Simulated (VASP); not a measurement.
# Pt: single point with PBEsol

Crystal: Pt.

```xyz
1
Lattice="0.0000 1.9539 1.9539 1.9539 0.0000 1.9539 1.9539 1.9539 0.0000" Properties=species:S:1:pos:R:3 pbc="T T T"
Pt    0.0000    0.0000    0.0000
```

| Item | Value |
| --- | --- |
| Program | VASP 6.6.1 |
| Task | single point |
| Functional | PBEsol |
| Potentials or basis | VASP PAW PBE potentials, release 64 (Pt) |
| Cutoff | 500 eV |
| k mesh | 17 × 17 × 17 |
| Occupations | fermi-dirac, width 0.1 eV |
| Spin | no spin polarisation |
| Dipole correction | no |
| Further INCAR settings | ALGO = Normal; EDIFF = 1e-06; NBANDS = 11 |

The pressure is 2.2 GPa and the band gap on the k mesh is zero (bands 5 and 6 overlap by 2.22 eV).

Levels at points of the mesh, in eV from the Fermi level:
```csv
k point,band 2,band 3,band 4,band 5,band 6,band 7,band 8,band 9
"(0.00, 0.00, 0.00)",-3.88,-3.88,-3.88,-1.67,-1.67,14.58,19.60,19.60
```

Run time: 14 s on 1 thread of Intel Xeon 8481C (shared host), peak memory 0.15 GiB.

Caveat: the PAW data sets were made with another functional, which shifts forces and pressure a little; spin-orbit coupling is left out, which moves the levels of the heavy elements.
